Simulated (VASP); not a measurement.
# Te (Im-3m) in VASP: relaxation of cell and atoms with PBE

Aim: the relaxation of cell and atoms of Te with PBE.

Program: VASP 6.6.1. These are calculated values, not measurements. Logs are shortened: lines on timing, memory, paths and dates and some standing lists are left out, and cuts for length are marked.

## Step 1: The cell of the first run

It takes space group Im-3m (No. 229, cubic). The conventional cell has a = 3.871 Å, b = 3.871 Å, c = 3.871 Å, α = 90.00°, β = 90.00°, γ = 90.00°. Within 4.4 Å of Te (site symmetry m-3m) lie 14 Te at 3.35 to 3.87 Å.

This isn't the form of Te at room conditions, which is trigonal, of chains.

## Step 2: Relaxation of cell and atoms, PBE, non-collinear spin, zero start, spin-orbit coupling

Contents of INCAR:

```
SYSTEM = Te
ALGO = Normal
EDIFF = 1E-6
EDIFFG = -0.005
ENCUT = 600
GGA = PE
GGA_COMPAT = .FALSE.
IBRION = 2
ISIF = 3
ISMEAR = -1
LASPH = .TRUE.
LCHARG = .FALSE.
LNONCOLLINEAR = .TRUE.
LORBIT = 11
LORBMOM = .TRUE.
LREAL = .FALSE.
LSORBIT = .TRUE.
LWAVE = .FALSE.
MAGMOM = 0 0 0
NELM = 150
NSW = 60
PREC = Accurate
SIGMA = 0.05
```

Contents of KPOINTS:

```
k-points
0
G
  15 15 15
  0 0 0
```

Contents of POSCAR:

```
Te
1.0
   -1.9354383203      1.9354383203      1.9354383203
    1.9354383203     -1.9354383203      1.9354383203
    1.9354383203      1.9354383203     -1.9354383203
Te
1
Direct
    0.0000000000      0.0000000000      0.0000000000
```

Potentials or basis: VASP PAW PBE potentials, release 64 (Te).

The run is started by

```console
$ cat potpaw_PBE.64/Te/POTCAR > POTCAR
$ mpirun -np 1 vasp_ncl > vasp.out
```

OUTCAR:

```text
SYSTEM = Te
   EDIFF = 1E-6
   EDIFFG = -0.005
   ENCUT = 600
   GGA = PE
   IBRION = 2
   ISIF = 3
   ISMEAR = -1
   LASPH = .TRUE.
   LNONCOLLINEAR = .TRUE.
   LORBIT = 11
   LREAL = .FALSE.
   LSORBIT = .TRUE.
   NELM = 150
   NSW = 60
   PREC = Accurate

 ion  position               nearest neighbor table
   1  0.000  0.000  0.000-

  LATTYP: Found a body centered cubic cell.
 ALAT       =     3.8708766406

  Lattice vectors:

 A1 = (  -1.9354383203,   1.9354383203,   1.9354383203)
 A2 = (   1.9354383203,  -1.9354383203,   1.9354383203)
 A3 = (   1.9354383203,   1.9354383203,  -1.9354383203)

Analysis of symmetry for initial positions (statically):
=====================================================================
 Subroutine PRICEL returns:
 Original cell was already a primitive cell.

 Routine SETGRP: Setting up the symmetry group for a
 body centered cubic supercell.

 Subroutine GETGRP returns: Found 48 space group operations
 (whereof 48 operations were pure point group operations)
 out of a pool of 48 trial point group operations.

The static configuration has the point symmetry O_h .

Analysis of symmetry for dynamics (positions and initial velocities):
=====================================================================
 Subroutine PRICEL returns:
 Original cell was already a primitive cell.

 Routine SETGRP: Setting up the symmetry group for a
 body centered cubic supercell.

 Subroutine GETGRP returns: Found 48 space group operations
 (whereof 48 operations were pure point group operations)
 out of a pool of 48 trial point group operations.

The dynamic configuration has the point symmetry O_h .

Analysis of structural, dynamic, and magnetic symmetry:
=====================================================================
 Subroutine PRICEL returns:
 Original cell was already a primitive cell.

 Routine SETGRP: Setting up the symmetry group for a
 body centered cubic supercell.

 Subroutine GETGRP returns: Found 48 space group operations
 (whereof 48 operations were pure point group operations)
 out of a pool of 48 trial point group operations.

The overall configuration has the point symmetry O_h .

 Subroutine INISYM returns: Found 48 space group operations
 (whereof 48 operations are pure point group operations),
 and found     1 'primitive' translations

----------------------------------------------------------------------------------------

                                     Primitive cell

  volume of cell :      29.0000

  direct lattice vectors                    reciprocal lattice vectors
    -1.935438320  1.935438320  1.935438320     0.000000000  0.258339413  0.258339413
     1.935438320 -1.935438320  1.935438320     0.258339413  0.000000000  0.258339413
     1.935438320  1.935438320 -1.935438320     0.258339413  0.258339413  0.000000000

  length of vectors
     3.352277506  3.352277506  3.352277506     0.365347102  0.365347102  0.365347102

  position of ions in fractional coordinates (direct lattice)
     0.000000000  0.000000000  0.000000000

  ion indices of the primitive-cell ions
   primitive index   ion index
                 1           1

----------------------------------------------------------------------------------------

 KPOINTS: k-points

Automatic generation of k-mesh.
 Grid dimensions read from file:
 generate k-points for:   15   15   15

 Generating k-lattice:

  Cartesian coordinates                     Fractional coordinates (reciprocal lattice)
     0.000000000  0.017222628  0.017222628     0.066666667  0.000000000  0.000000000
     0.017222628  0.000000000  0.017222628     0.000000000  0.066666667  0.000000000
     0.017222628  0.017222628  0.000000000     0.000000000  0.000000000  0.066666667

  Length of vectors
     0.024356473  0.024356473  0.024356473

  Shift w.r.t. Gamma in fractional coordinates (k-lattice)
     0.000000000  0.000000000  0.000000000

 Subroutine IBZKPT returns following result:
 ===========================================

 Found    120 irreducible k-points:

 Following reciprocal coordinates:
            Coordinates               Weight
  0.000000  0.000000  0.000000      1.000000
  0.066667  0.000000  0.000000     12.000000
  0.133333  0.000000  0.000000     12.000000
  0.200000  0.000000  0.000000     12.000000
  0.266667  0.000000  0.000000     12.000000
  0.333333  0.000000  0.000000     12.000000
[... 16 lines left out ...]
  0.333333  0.200000  0.000000     48.000000
  0.400000  0.200000 -0.000000     24.000000
 [... further k-points ...]
   k-points           NKPTS =    120   k-points in BZ     NKDIM =    120   number of bands    NBANDS=     14
   number of dos      NEDOS =    301   number of ions     NIONS =      1
   total plane-waves  NPLWV =  21952
   dimension x,y,z NGX =    28 NGY =   28 NGZ =   28
   dimension x,y,z NGXF=    56 NGYF=   56 NGZF=   56
   ions per type =               1
   NGX,Y,Z   is equivalent  to a cutoff of  13.89, 13.89, 13.89 a.u.
   NGXF,Y,Z  is equivalent  to a cutoff of  27.77, 27.77, 27.77 a.u.
 SYSTEM =  Te
   PREC   = accura    normal or accurate (medium, high low for compatibility)
   ISTART =      0    job   : 0-new  1-cont  2-samecut
   ICHARG =      2    charge: 1-file 2-atom 10-const
   ISPIN  =      1    spin polarized calculation?
   LNONCOLLINEAR =      T non collinear calculations
   LSORBIT =      T    spin-orbit coupling
   LASPH  =      T    aspherical Exc in radial PAW
   ENCUT  =  600.0 eV  44.10 Ry    6.64 a.u.   6.70  6.70  6.70*2*pi/ulx,y,z
   NELM   =    150;   NELMIN=  2; NELMDL= -5     # of ELM steps
   EDIFF  = 0.1E-05   stopping-criterion for ELM
   LREAL  =      F    real-space projection
   EDIFFG = -.5E-02   stopping-criterion for IOM
   NSW    =     60    number of steps for IOM
   IBRION =      2    ionic relax: 0-MD 1-quasi-New 2-CG
   NFREE  =      1    steps in history (QN), initial steepest desc. (CG)
   ISIF   =      3    stress and relaxation
   ISYM   =      2    0-nonsym 1-usesym 2-fastsym
   POTIM  = 0.5000    time-step for ionic-motion
   TEBEG  =    0.0;   TEEND  =   0.0 temperature during run
   PSTRESS=    0.0 pullay stress
   NELECT =       6.0000    total number of electrons
   NUPDOWN=      -1.0000    fix difference up-down
   EMIN   =  10.00;   EMAX   =-10.00  energy-range for DOS
   EFERMI =   0.00;   METHOD = LEGACY
   ISMEAR =    -1;   SIGMA  =   0.05  broadening in eV -4-tet -1-fermi 0-gaus
   EFERMI_NEDOS =   21; number of points for ismear=-14 and -15
   IALGO  =     38    algorithm
   IMIX   =      4    mixing-type and parameters
     AMIX     =   0.40;   BMIX     =  1.00
     AMIX_MAG =   1.60;   BMIX_MAG =  1.00
  volume/ion in A,a.u.               =      29.00       195.70
  Fermi-wavevector in a.u.,A,eV,Ry     =   0.968261  1.829749 12.755870  0.937530
  Thomas-Fermi vector in A             =   2.098216
   LORBIT       =     11    0 simple, 1 ext, 2 COOP (PROOUT), +10 PAW based schemes
   GGA     = PE    functional components
   LHFCALC =     F    Hartree Fock is set to
   AEXX    =    0.0000 exact exchange contribution
   IVDW    =     0    specifies the selected vdW correction
   LEPSILON=     F    determine dielectric tensor
   LRPA    =     F    only Hartree local field effects (RPA)
 conjugate gradient relaxation of ions
  energy-cutoff  :      600.00
  volume of cell :       29.00
 maximum number of plane-waves:      1960
   NGX = 13   NGY = 13   NGZ = 13

--------------------------------------- Ionic step        1  -------------------------------------------

 number of electron       5.9999999 magnetization      -0.0000000     -0.0000000     -0.0000000

 number of electron       5.9999999 magnetization       0.0000000      0.0000000      0.0000000

 Free energy of the ion-electron system (eV)
  ---------------------------------------------------
  ext. energy  EPLUGINS =         0.00000000
  ---------------------------------------------------
  free energy    TOTEN  =        -2.96282609 eV

  energy without entropy =       -2.95241804  energy(sigma->0) =       -2.95762206

 E-fermi :   7.5918     XC(G=0):  -9.9874

 val. band max:        7.5758839361   @ k =  -0.2667   0.3333   0.0667
 cond. band min:       7.5950020946   @ k =   0.4667   0.0000   0.0000
 fundamental gap:      0.0191181585
 Fermi energy:         7.5917821630

 k-point     1 :       0.0000    0.0000    0.0000
  band No.  band energies     occupation
      1      -6.1099      1.00000
      2      -6.1099      1.00000
      3       9.5845      0.00000
      4       9.5845      0.00000
      5      10.9222      0.00000
      6      10.9222      0.00000
      7      10.9222      0.00000
      8      10.9222      0.00000
      9      17.1922      0.00000
     10      17.1922      0.00000
     11      17.3716      0.00000
     12      17.3716      0.00000
     13      17.3716      0.00000
     14      17.3716      0.00000

 k-point     2 :       0.0667    0.0000    0.0000
  band No.  band energies     occupation
      1      -6.0312      1.00000
      2      -6.0312      1.00000
      3       9.3178      0.00000
      4       9.3178      0.00000
      5      10.4927      0.00000
      6      10.4927      0.00000
      7      10.8084      0.00000
      8      10.8084      0.00000
      9      16.9497      0.00000
     10      16.9497      0.00000
[... 443 lines left out ...]
  FREE ENERGIE OF THE ION-ELECTRON SYSTEM (eV)
  ---------------------------------------------------
  free  energy   TOTEN  =        -2.9629564421 eV

  energy  without entropy=       -2.9525301871  energy(sigma->0) =       -2.95774331

--------------------------------------- Ionic step        3  -------------------------------------------

 number of electron       5.9999999 magnetization       0.0000000      0.0000000      0.0000000

 number of electron       5.9999999 magnetization      -0.0000000     -0.0000000     -0.0000000

 Free energy of the ion-electron system (eV)
  ---------------------------------------------------
  ext. energy  EPLUGINS =         0.00000000
  ---------------------------------------------------
  free energy    TOTEN  =        -2.96297353 eV

  energy without entropy =       -2.95255322  energy(sigma->0) =       -2.95776338

 E-fermi :   7.6703     XC(G=0): -10.0129

 val. band max:        7.6532614315   @ k =  -0.2667   0.3333   0.0667
 cond. band min:       7.6753426730   @ k =   0.4667   0.0000   0.0000
 fundamental gap:      0.0220812415
 Fermi energy:         7.6702559754

 k-point     1 :       0.0000    0.0000    0.0000
  band No.  band energies     occupation
      1      -6.0770      1.00000
      2      -6.0770      1.00000
      3       9.6881      0.00000
      4       9.6881      0.00000
      5      11.0294      0.00000
      6      11.0294      0.00000
      7      11.0294      0.00000
      8      11.0294      0.00000
      9      17.3355      0.00000
     10      17.3355      0.00000
     11      17.4601      0.00000
     12      17.4601      0.00000
     13      17.4601      0.00000
     14      17.4601      0.00000

 k-point     2 :       0.0667    0.0000    0.0000
  band No.  band energies     occupation
      1      -5.9976      1.00000
      2      -5.9976      1.00000
      3       9.4189      0.00000
      4       9.4189      0.00000
      5      10.5966      0.00000
      6      10.5966      0.00000
      7      10.9142      0.00000
      8      10.9142      0.00000
      9      17.0408      0.00000
     10      17.0408      0.00000
[... 400 lines left out ...]
 POSITION                                       TOTAL-FORCE (eV/Angst)
 -----------------------------------------------------------------------------------
      0.00000      0.00000      0.00000         0.000000     -0.000000     -0.000000
 -----------------------------------------------------------------------------------
    total drift:                                0.000000      0.000000      0.000000

  FREE ENERGIE OF THE ION-ELECTRON SYSTEM (eV)
  ---------------------------------------------------
  free  energy   TOTEN  =        -2.9629735301 eV

  energy  without entropy=       -2.9525532219  energy(sigma->0) =       -2.95776338

 reached required accuracy - stopping structural energy minimisation

 orbital moment (x)

 # of ion     p       d       tot
 ----------------------------------------
  1         0.000  -0.000  -0.000
 ----------------------------------------
            0.000  -0.000  -0.000

 orbital moment (y)

 # of ion     p       d       tot
 ----------------------------------------
  1         0.000  -0.000  -0.000
 ----------------------------------------
            0.000  -0.000  -0.000

 orbital moment (z)

 # of ion     p       d       tot
 ----------------------------------------
  1         0.000   0.000   0.000
 ----------------------------------------
            0.000   0.000   0.000

 Spin-Orbit-Coupling matrix elements

 Ion:    1  E_soc:     -0.2761017
 l=   1
     0.0000000    -0.0458343    -0.0458343
    -0.0458343     0.0000000    -0.0458343
    -0.0458343    -0.0458343     0.0000000
 l=   2
     0.0000000    -0.0000482     0.0000000    -0.0000482    -0.0001345
    -0.0000482     0.0000000    -0.0001008    -0.0000482    -0.0000336
     0.0000000    -0.0001008     0.0000000    -0.0001008     0.0000000
    -0.0000482    -0.0000482    -0.0001008     0.0000000    -0.0000336
    -0.0001345    -0.0000336     0.0000000    -0.0000336     0.0000000
 l=   3
     0.0000000     0.0000000     0.0000000     0.0000000     0.0000000     0.0000000     0.0000000
     0.0000000     0.0000000     0.0000000     0.0000000     0.0000000     0.0000000     0.0000000
     0.0000000     0.0000000     0.0000000     0.0000000     0.0000000     0.0000000     0.0000000
     0.0000000     0.0000000     0.0000000     0.0000000     0.0000000     0.0000000     0.0000000
     0.0000000     0.0000000     0.0000000     0.0000000     0.0000000     0.0000000     0.0000000
     0.0000000     0.0000000     0.0000000     0.0000000     0.0000000     0.0000000     0.0000000
     0.0000000     0.0000000     0.0000000     0.0000000     0.0000000     0.0000000     0.0000000

 total charge

# of ion       s       p       d       tot
------------------------------------------
    1        1.441   1.747   0.044   3.232

 magnetization (x)

# of ion       s       p       d       tot
------------------------------------------
    1        0.000   0.000   0.000   0.000

 magnetization (y)

# of ion       s       p       d       tot
------------------------------------------
    1        0.000   0.000   0.000   0.000

 magnetization (z)

# of ion       s       p       d       tot
------------------------------------------
    1       -0.000   0.000  -0.000  -0.000
```

It took 4.9 min on 1 thread of Intel Xeon 8259CL, shared host; peak memory 0.29 GiB.

Results:

```yaml
Free_energy: -2.9630 eV
Relaxed_volume: 28.84 Å³/atom
Relaxed_cell: a = 3.346 Å, b = 3.346 Å, c = 3.346 Å, α = 109.47°, β = 109.47°, γ = 109.47°
Space_group_after_relaxing_to_0.1_Å: Im-3m (No. 229)
Energy_gained_by_relaxing: 0.1 meV/atom
Ionic_steps: 3
Pressure_after_relaxing: 0.0 GPa
Net_moment: 0.00 μB per cell
Valence_electrons_inside_the_program's_atomic_spheres: Te 3.23
```

Step by step:
```tsv
step	energy change (eV)	largest force (eV/Å)	pressure (GPa)	volume (Å³)
1	0.0000	0.0000	-0.29	29.00
2	-0.0001	0.0000	0.11	28.78
3	-0.0001	0.0000	0.00	28.84
```

Final structure:
```
Te
1.0
    -1.93180    1.93180    1.93180
     1.93180   -1.93180    1.93180
     1.93180    1.93180   -1.93180
Te
1
Direct
  0.00000 0.00000 0.00000
```

Moments on the atoms (μB; x, y, z):
```
Te  0.00 0.00 0.00
```
